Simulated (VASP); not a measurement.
# Si4BW (P1) in VASP: single point with PBE

Aim: the single point of Si4BW with PBE.

Everything below comes from runs of VASP 6.6.1. Logs are shortened: lines on timing, memory, paths and dates and some standing lists are left out, and cuts for length are marked.

## (1) The cell of the first run

The typed cell holds 12 atoms: a = 2.675 Å, b = 5.680 Å, c = 11.357 Å, α = 90.01°, β = 90.01°, γ = 90.00°.

## (2) Single point, PBE

Contents of INCAR:

```
ALGO     = Normal         # electronic algorithm
EDIFF    = 1E-6           # SCF threshold, eV
ENCUT    = 520            # plane-wave cutoff, eV
GGA      = PE             # functional
ISIF     = 2              # what is computed and relaxed
ISMEAR   = 0              # smearing method
LASPH    = True           # aspherical terms in the spheres
LCHARG   = False          # write CHGCAR
LREAL    = False          # projectors in reciprocal space
LWAVE    = False          # write WAVECAR
NBANDS   = 45             # bands
NELM     = 60             # most SCF steps
PREC     = Accurate       # precision mode
SIGMA    = 0.1            # smearing width, eV
```

Contents of KPOINTS:

```
k-points
0
Gamma
  6 4 2
```

Contents of POSCAR:

```
Si4BW
1.0
    2.6752379386      0.0025730035      0.0090340402
   -0.0058736944      5.6796121846      0.0219463747
   -0.0398765684     -0.0464426240     11.3563872914
Si B W
8 2 2
Direct
    0.0002637472      0.1542241632      0.8215520203
    0.9998081061      0.1540981627      0.3215943630
   -0.0000651706      0.8457883875      0.6785076009
    0.0002178753      0.8460211206      0.1783810098
    0.0002125353      0.3569206264      0.5769769689
    0.0001753106      0.3567087711      0.0770509628
    0.9999882810      0.6429797927      0.9230682491
    0.9997740317      0.6433170550      0.4229025438
    0.9997067859      0.4999980910      0.7499977098
   -0.0000063332      0.5000185612      0.2499704182
    0.4999656520      0.0000401765      0.5000849374
    0.4999591788      0.9998850921      0.9999132161
```

Potentials or basis: VASP PAW PBE potentials, release 64 (Si, B, W_sv).

Command:

```sh
cat potpaw_PBE.64/Si/POTCAR potpaw_PBE.64/B/POTCAR potpaw_PBE.64/W_sv/POTCAR > POTCAR
mpirun -np 1 vasp_std > vasp.out
```

OUTCAR:

```text
EDIFF = 1E-6
   ENCUT = 520
   GGA = PE
   ISIF = 2
   ISMEAR = 0
   LASPH = True
   LREAL = False
   NELM = 60
   PREC = Accurate

 ion  position               nearest neighbor table
   1  0.000  0.154  0.822-   9 2.13   3 2.39  12 2.58  12 2.58   7 3.01   5 3.01   6 3.12   7 3.12

   2  1.000  0.154  0.322-  10 2.13   4 2.39  11 2.58  11 2.58   6 3.01   8 3.01   5 3.12   8 3.12

   3  1.000  0.846  0.679-   9 2.13   1 2.39  11 2.58  11 2.58   5 3.01   7 3.01   8 3.12   5 3.12

   4  0.000  0.846  0.178-  10 2.13   2 2.39  12 2.58  12 2.58   8 3.01   6 3.01   7 3.12   6 3.12

   5  0.000  0.357  0.577-   9 2.13   8 2.39  11 2.58  11 2.58   3 3.01   1 3.01   2 3.12   3 3.12

   6  0.000  0.357  0.077-  10 2.13   7 2.39  12 2.58  12 2.58   2 3.01   4 3.01   4 3.12   1 3.12

   7  1.000  0.643  0.923-   9 2.13   6 2.39  12 2.58  12 2.58   1 3.01   3 3.01   4 3.12   1 3.12

   8  1.000  0.643  0.423-  10 2.13   5 2.39  11 2.58  11 2.58   4 3.01   2 3.01   2 3.12   3 3.12

   9  1.000  0.500  0.750-   3 2.13   1 2.13   5 2.13   7 2.13
  10  1.000  0.500  0.250-   6 2.13   8 2.13   2 2.13   4 2.13
  11  0.500  0.000  0.500-   5 2.58   5 2.58   8 2.58   8 2.58   3 2.58   2 2.58   3 2.58   2 2.58

  12  0.500  1.000  1.000-   7 2.58   1 2.58   7 2.58   4 2.58   6 2.58   4 2.58   6 2.58   1 2.58

  LATTYP: Found a triclinic cell.
 ALAT       =    11.6670414476
 B/A-ratio  =     0.2293001565
 C/A-ratio  =     0.4868121578
 COS(alpha) =     0.0000593374
 COS(beta)  =     0.0002295630
 COS(gamma) =     0.2291654421

  Lattice vectors:

 A1 = (  -2.6353613702,   0.0438696205, -11.3654213316)
 A2 = (  -2.6752379386,  -0.0025730035,  -0.0090340402)
 A3 = (  -0.0058736944,   5.6796121846,   0.0219463747)

Analysis of symmetry for initial positions (statically):
=====================================================================
 Subroutine PRICEL returns:
 Original cell was already a primitive cell.

 Routine SETGRP: Setting up the symmetry group for a
 triclinic supercell.

 Subroutine GETGRP returns: Found  1 space group operations
 (whereof  1 operations were pure point group operations)
 out of a pool of  2 trial point group operations.

The static configuration has the point symmetry C_1 .

Analysis of symmetry for dynamics (positions and initial velocities):
=====================================================================
 Subroutine PRICEL returns:
 Original cell was already a primitive cell.

 Routine SETGRP: Setting up the symmetry group for a
 triclinic supercell.

 Subroutine GETGRP returns: Found  1 space group operations
 (whereof  1 operations were pure point group operations)
 out of a pool of  2 trial point group operations.

The dynamic configuration has the point symmetry C_1 .

 Subroutine INISYM returns: Found  1 space group operations
 (whereof  1 operations are pure point group operations),
 and found     1 'primitive' translations

----------------------------------------------------------------------------------------

                                     Primitive cell

  volume of cell :     172.5575

  direct lattice vectors                    reciprocal lattice vectors
     2.675237939  0.002573004  0.009034040     0.373793722  0.000381489  0.001314091
    -0.005873694  5.679612185  0.021946375    -0.000171766  0.176065402  0.000719427
    -0.039876568 -0.046442624 11.356387291    -0.000297022 -0.000340552  0.088053737

  length of vectors
     2.675254429  5.679657623 11.356552266     0.373796227  0.176066956  0.088054896

  position of ions in fractional coordinates (direct lattice)
     0.000263747  0.154224163  0.821552020
     0.999808106  0.154098163  0.321594363
     0.999934829  0.845788388  0.678507601
     0.000217875  0.846021121  0.178381010
     0.000212535  0.356920626  0.576976969
     0.000175311  0.356708771  0.077050963
     0.999988281  0.642979793  0.923068249
     0.999774032  0.643317055  0.422902544
     0.999706786  0.499998091  0.749997710
     0.999993667  0.500018561  0.249970418
     0.499965652  0.000040177  0.500084937
     0.499959179  0.999885092  0.999913216

  ion indices of the primitive-cell ions
   primitive index   ion index
                 1           1
                 2           2
                 3           3
                 4           4
                 5           5
                 6           6
                 7           7
                 8           8
                 9           9
                10          10
                11          11
                12          12

----------------------------------------------------------------------------------------

 KPOINTS: k-points

Automatic generation of k-mesh.
 Grid dimensions read from file:
 generate k-points for:    6    4    2

 Generating k-lattice:

  Cartesian coordinates                     Fractional coordinates (reciprocal lattice)
     0.062298954  0.000063582  0.000219015     0.166666667  0.000000000  0.000000000
    -0.000042942  0.044016350  0.000179857    -0.000000000  0.250000000 -0.000000000
    -0.000148511 -0.000170276  0.044026868     0.000000000  0.000000000  0.500000000

  Length of vectors
     0.062299371  0.044016739  0.044027448

  Shift w.r.t. Gamma in fractional coordinates (k-lattice)
     0.000000000  0.000000000  0.000000000

 Subroutine IBZKPT returns following result:
 ===========================================

 Found     28 irreducible k-points:

 Following reciprocal coordinates:
            Coordinates               Weight
  0.000000  0.000000  0.000000      1.000000
  0.166667 -0.000000 -0.000000      2.000000
  0.333333  0.000000 -0.000000      2.000000
  0.500000  0.000000 -0.000000      1.000000
 -0.000000  0.250000  0.000000      2.000000
  0.166667  0.250000  0.000000      2.000000
[... 16 lines left out ...]
 -0.333333  0.250000  0.500000      2.000000
 -0.166667  0.250000  0.500000      2.000000
 [... further k-points ...]
   k-points           NKPTS =     28   k-points in BZ     NKDIM =     28   number of bands    NBANDS=     45
   number of dos      NEDOS =    301   number of ions     NIONS =     12
   total plane-waves  NPLWV =  70560
   dimension x,y,z NGX =    20 NGY =   42 NGZ =   84
   dimension x,y,z NGXF=    40 NGYF=   84 NGZF=  168
   ions per type =               8   2   2
   NGX,Y,Z   is equivalent  to a cutoff of  12.43, 12.29, 12.30 a.u.
   NGXF,Y,Z  is equivalent  to a cutoff of  24.86, 24.59, 24.59 a.u.
 SYSTEM =  unknown system
   PREC   = accura    normal or accurate (medium, high low for compatibility)
   ISTART =      0    job   : 0-new  1-cont  2-samecut
   ICHARG =      2    charge: 1-file 2-atom 10-const
   ISPIN  =      1    spin polarized calculation?
   LNONCOLLINEAR =      F non collinear calculations
   LSORBIT =      F    spin-orbit coupling
   LASPH  =      T    aspherical Exc in radial PAW
   ENCUT  =  520.0 eV  38.22 Ry    6.18 a.u.   4.97 10.56 21.12*2*pi/ulx,y,z
   NELM   =     60;   NELMIN=  2; NELMDL= -5     # of ELM steps
   EDIFF  = 0.1E-05   stopping-criterion for ELM
   LREAL  =      F    real-space projection
   EDIFFG = 0.1E-04   stopping-criterion for IOM
   NSW    =      0    number of steps for IOM
   IBRION =     -1    ionic relax: 0-MD 1-quasi-New 2-CG
   NFREE  =      0    steps in history (QN), initial steepest desc. (CG)
   ISIF   =      2    stress and relaxation
   ISYM   =      2    0-nonsym 1-usesym 2-fastsym
   POTIM  = 0.5000    time-step for ionic-motion
   TEBEG  =    0.0;   TEEND  =   0.0 temperature during run
   PSTRESS=    0.0 pullay stress
   NELECT =      66.0000    total number of electrons
   NUPDOWN=      -1.0000    fix difference up-down
   EMIN   =  10.00;   EMAX   =-10.00  energy-range for DOS
   EFERMI =   0.00;   METHOD = LEGACY
   ISMEAR =     0;   SIGMA  =   0.10  broadening in eV -4-tet -1-fermi 0-gaus
   EFERMI_NEDOS =   21; number of points for ismear=-14 and -15
   IALGO  =     38    algorithm
   IMIX   =      4    mixing-type and parameters
     AMIX     =   0.40;   BMIX     =  1.00
     AMIX_MAG =   1.60;   BMIX_MAG =  1.00
  volume/ion in A,a.u.               =      14.38        97.04
  Fermi-wavevector in a.u.,A,eV,Ry     =   1.188351  2.245659 19.213864  1.412179
  Thomas-Fermi vector in A             =   2.324483
   LORBIT       =      0    0 simple, 1 ext, 2 COOP (PROOUT), +10 PAW based schemes
   GGA     = PE    functional components
   LHFCALC =     F    Hartree Fock is set to
   AEXX    =    0.0000 exact exchange contribution
   IVDW    =     0    specifies the selected vdW correction
   LEPSILON=     F    determine dielectric tensor
   LRPA    =     F    only Hartree local field effects (RPA)
 non-spin polarized calculation
 Gauss-broadening in eV      SIGMA  =   0.10
  energy-cutoff  :      520.00
  volume of cell :      172.56
 maximum number of plane-waves:      4708
   NGX =  9   NGY = 21   NGZ = 43

 number of electron      66.0000002 magnetization

 Free energy of the ion-electron system (eV)
  ---------------------------------------------------
  ext. energy  EPLUGINS =         0.00000000
  ---------------------------------------------------
  free energy    TOTEN  =       -79.66491053 eV

  energy without entropy =      -79.64091570  energy(sigma->0) =      -79.65291311

 E-fermi :   8.9335     XC(G=0): -11.3224

 val. band max:        8.9306109738   @ k =   0.3333   0.0000  -0.0000
 cond. band min:       8.9355560753   @ k =  -0.1667   0.2500   0.5000
 fundamental gap:      0.0049451014
 Fermi energy:         8.9335395260

 k-point     1 :       0.0000    0.0000    0.0000
  band No.  band energies     occupation
      1     -64.6736      2.00000
      2     -64.6729      2.00000
      3     -28.9872      2.00000
      4     -28.9870      2.00000
      5     -28.9867      2.00000
      6     -28.9863      2.00000
[... 37 lines left out ...]
     44      14.0840      0.00000
     45      14.3953      0.00000
[... 1063 lines left out ...]
      5     -28.9513      2.00000
      6     -28.9508      2.00000
[... 37 lines left out ...]
     44      12.8553      0.00000
     45      13.5276      0.00000

 [... further k-points ...]
[... 5 lines left out ...]
  --------------------------------------------------------------------------------------
  -------------------------------------------------------------------------------------
  Total       -0.1424726     -0.1203888     -0.0885394      0.0022795      0.0230563      0.0129834
  in kB       -1.3228424     -1.1177970     -0.8220785      0.0211645      0.2140752      0.1205499
  external PRESSURE =      -1.0875727 kB  Pullay stress =       0.0000000 kB

 VOLUME and BASIS-vectors are now :
 -----------------------------------------------------------------------------
  energy-cutoff  :      520.00
  volume of cell :      172.56
      direct lattice vectors                 reciprocal lattice vectors
     2.675237939  0.002573004  0.009034040     0.373793722  0.000381489  0.001314091
    -0.005873694  5.679612185  0.021946375    -0.000171766  0.176065402  0.000719427
    -0.039876568 -0.046442624 11.356387291    -0.000297022 -0.000340552  0.088053737

 POSITION                                       TOTAL-FORCE (eV/Angst)
 -----------------------------------------------------------------------------------
     -0.03296      0.83778      9.33325        -0.002552     -0.002679     -0.007037
      2.66100      0.86285      3.66456         0.000952     -0.000554     -0.003392
      2.64304      4.77481      7.73299         0.000167      0.004056      0.002062
     -0.01150      4.79679      2.04433        -0.001294     -0.003271      0.008566
     -0.02454      2.00037      6.56021        -0.002171      0.010051      0.000923
     -0.00470      2.02239      0.88285        -0.001002      0.005867      0.001538
      2.63462      3.61158     10.50587        -0.000379     -0.004785     -0.008625
      2.65399      3.63672      4.82580         0.001249     -0.012685      0.003924
      2.64161      2.80754      8.53727         0.002844     -0.000602      0.001694
      2.66232      2.83088      2.85877        -0.000094      0.000752      0.000809
      1.31759     -0.02171      5.68368        -0.000294     -0.000948     -0.008052
      1.29176      5.63381     11.38186         0.002575      0.004799      0.007591
 -----------------------------------------------------------------------------------
    total drift:                               -0.000008      0.000001      0.000008

  FREE ENERGIE OF THE ION-ELECTRON SYSTEM (eV)
  ---------------------------------------------------
  free  energy   TOTEN  =       -79.6649105284 eV

  energy  without entropy=      -79.6409156964  energy(sigma->0) =      -79.65291311
```

Run time: 2.5 min. Hardware: 1 thread of Intel Xeon Platinum 8488C (Sapphire Rapids), shared host; peak memory 0.35 GiB.

Results:

```
Free energy            : -79.6649 eV
Pressure               : -0.1 GPa
Largest force          : 0.013 eV/Å
Band gap on the k mesh : zero (bands 33 and 34 overlap by 3.21 eV)
```

Forces on the atoms (eV/Å):
```
Si  -0.003 -0.003 -0.007
Si   0.001 -0.001 -0.003
Si   0.000  0.004  0.002
Si  -0.001 -0.003  0.009
Si  -0.002  0.010  0.001
Si  -0.001  0.006  0.002
Si   0.000 -0.005 -0.009
Si   0.001 -0.013  0.004
B    0.003 -0.001  0.002
B    0.000  0.001  0.001
W    0.000 -0.001 -0.008
W    0.003  0.005  0.008
```

Levels at points of the mesh, in eV from the Fermi level:
```
           k point  band 31  band 32  band 33  band 34  band 35  band 36
(0.00, 0.00, 0.00)     0.96     1.71     1.83     1.83     1.84     2.05
(0.50, 0.00, 0.00)    -2.12    -1.51    -0.85    -0.72    -0.62    -0.37
(0.00, 0.50, 0.00)    -0.52     0.96     1.71     1.74     1.75     1.84
(0.50, 0.50, 0.00)    -1.51    -1.02    -1.02    -0.72    -0.62     0.10
(0.00, 0.00, 0.50)     1.63     1.64     1.77     1.77     1.83     1.83
(0.50, 0.00, 0.50)    -1.14    -1.13    -0.56    -0.56    -0.45    -0.45
(0.00, 0.50, 0.50)     0.15     0.16     1.72     1.72     1.79     1.79
(0.50, 0.50, 0.50)    -1.42    -1.41    -1.38    -1.38    -0.18    -0.18
```

Caveat: the k points lie up to 0.39 Å⁻¹ apart, too coarse for converged energies and pressures of a metal; spin-orbit coupling is left out, which moves the levels of the heavy elements.
